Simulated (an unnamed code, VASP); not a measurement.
# CaBC in VASP and in the unnamed code

The input INCAR:

```
PREC = Accurate
ENCUT = 520
EDIFF = 1E-6
ISMEAR = 0
SIGMA = 0.15
LREAL = F
LASPH = T
NELM = 80
ALGO = Normal
ISIF = 2
LWAVE = F
LCHARG = F
GGA = PE
NBANDS = 26
```

The input KPOINTS:

```
regular mesh
0
Gamma
  24 24 8
```

The input POSCAR:

```
CaBC
1.0
    2.7873262516      0.0000000000      0.0000000000
   -1.3936631258      2.4138953425      0.0000000000
    0.0000000000      0.0000000000      9.2523209421
Ca B C
2 2 2
Direct
    0.0000000000      0.0000000000      0.0000000000
    0.0000000000      0.0000000000      0.5000000000
    0.6666666667      0.3333333333      0.2500000000
    0.3333333333      0.6666666667      0.7500000000
    0.6666666667      0.3333333333      0.7500000000
    0.3333333333      0.6666666667      0.2500000000
```

Input for the unnamed code:

```yaml
crystal:
  lattice:
    - [2.7873262516, 0.0, 0.0]
    - [-1.3936631258, 2.4138953425, 0.0]
    - [0.0, 0.0, 9.2523209421]
  atoms:
    - { symbol: Ca, position: [0.0, 0.0, 0.0] }
    - { symbol: Ca, position: [0.0, 0.0, 0.5] }
    - { symbol: B, position: [0.6666666667, 0.3333333333, 0.25] }
    - { symbol: B, position: [0.3333333333, 0.6666666667, 0.75] }
    - { symbol: C, position: [0.6666666667, 0.3333333333, 0.75] }
    - { symbol: C, position: [0.3333333333, 0.6666666667, 0.25] }
basis:
  ecutwfc: 420
kpoints:
  mp_grid: { grid: [24, 24, 8] }
hamiltonian:
  xc: pbe
scf:
  occupations: { method: gaussian, width: 0.15 }
output:
  forces: true
  stress: true
  eigenvalues: true
```

Alike in both runs: task single point; functional PBE; k mesh 24 × 24 × 8; occupations gaussian, width 0.15 eV; no spin polarisation.

|  | VASP | unnamed code |
| --- | --- | --- |
| version | VASP 6.6.1 | unnamed code |
| potentials or method | VASP PAW PBE potentials, release 64 (Ca_sv, B, C) | scalar-relativistic, plane waves, PAW |
| plane-wave cutoff (eV) | 520 | 420 |
| valence electrons in the cell | 34 | 34 |

|  | VASP | unnamed code | unnamed code less VASP |
| --- | --- | --- | --- |
| gap on the k mesh at the Fermi level (eV) | none | none | - |
| pressure (GPa) | 9.3 | 8.8 | -0.50 |
| traceless stress, the component that is largest in VASP (GPa) | -31.00 | -31.02 | -0.022 |

A gap of «none» marks a metal or a gap that the smearing closes. The functional is the same, so the differences come from potentials, cutoffs and numerics.

How long it took:

- unnamed code: 45 s of wall time on 1 thread of an Arm Neoverse N1, started by `dft run input.yaml --threads 1 --pin off --max-ram 2560MiB --backend cpu --events-out ev --progress --plain --runs-dir out`.

Each run was timed once on a host shared with other jobs, which can slow it. A run may also have computed things that aren't shown. The unnamed code was a development build.
